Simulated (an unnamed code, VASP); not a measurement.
Re: VASP beside the unnamed code

File INCAR:

```
SYSTEM = Re
ALGO     = Normal         ! electronic algorithm
EDIFF    = 1E-7           ! SCF threshold, eV
EDIFFG   = -0.01          ! ionic threshold
ENCUT    = 600            ! plane-wave cutoff, eV
GGA      = PS             ! functional
IBRION   = 2              ! ionic algorithm
ISIF     = 3              ! what is computed and relaxed
ISMEAR   = -1             ! smearing method
LASPH    = .True.         ! aspherical terms in the spheres
LCHARG   = .False.        ! write CHGCAR
LREAL    = .False.        ! projectors in reciprocal space
LWAVE    = .False.        ! write WAVECAR
NELM     = 100            ! most SCF steps
NSW      = 60             ! ionic steps
PREC     = Accurate       ! precision mode
SIGMA    = 0.05           ! smearing width, eV
```

Contents of KPOINTS:

```
k-points
0
Gamma
  11 11 6
  0 0 0
```

File POSCAR:

```
Re
1.0
    2.7608000000      0.0000000000      0.0000000000
   -1.3804000000      2.3909229348      0.0000000000
    0.0000000000      0.0000000000      4.4582000000
Re
2
Direct
    0.6666666667      0.3333333333      0.7500000000
    0.3333333333      0.6666666667      0.2500000000
```

Contents of input.yaml:

```yaml
crystal:
  lattice:
    - [2.7608, 0.0, 0.0]
    - [-1.3804, 2.3909229348, 0.0]
    - [0.0, 0.0, 4.4582]
  atoms:
    - { symbol: Re, position: [0.6666666667, 0.3333333333, 0.75] }
    - { symbol: Re, position: [0.3333333333, 0.6666666667, 0.25] }
hamiltonian:
  xc: pbesol
  pseudopotentials: { kind: paw }
kpoints:
  mp_grid: { grid: [11, 11, 6] }
scf:
  occupations: { method: fermi_dirac, width: 0.05 }
output:
  forces: true
  stress: true
relax:
  f_tol: 0.01
  max_steps: 40
  cell: { stress_tol: 0.05 }
```

Alike in both runs: task relaxation of cell and atoms; functional PBEsol; k mesh 11 × 11 × 6; occupations fermi-dirac, width 0.05 eV; no spin polarisation.

|  | VASP | unnamed code |
| --- | --- | --- |
| version | VASP 6.6.1 | unnamed code |
| potentials or method | VASP PAW PBE potentials, release 64 (Re) | unnamed-code PAW |
| plane-wave cutoff (eV) | 600 | 420 |
| valence electrons in the cell | 14 | 30 |

The unnamed code gave:

```
relaxed volume (Å³/atom)                                                      : 14.55
relaxed length of the cell vector where the two differ most in proportion (Å) : 2.750
```

Problem. Which values does VASP return?

Solution. Relaxed volume (Å³/atom): 14.56; relaxed length of the cell vector where the two differ most in proportion (Å): 2.751.

VASP's potentials were made for PBE, not for PBEsol. VASP's potentials hold 14 valence electrons a cell and the unnamed code's 30, so a difference there can come from the potentials and not from the codes.

Neither program's run includes spin-orbit coupling. Noted on the unnamed code's run: the plane-wave basis is chosen anew once the cell has moved, so the energies of steps on either side of that aren't comparable.

How long it took:

- unnamed code: 8.4 s of wall time on 2 threads of an Intel Xeon at 2.5 GHz (Skylake/Cascade Lake), started by `dft run input.yaml --threads 2 --pin off --max-ram 5632MiB --backend cpu --events-out ev --progress --plain --runs-dir out`.

Each time is that of a single run on a shared host, so it is rough. The unnamed code's time covers its whole relaxation, of 5 steps. The unnamed code was a development build. These times show the scale of the cost.
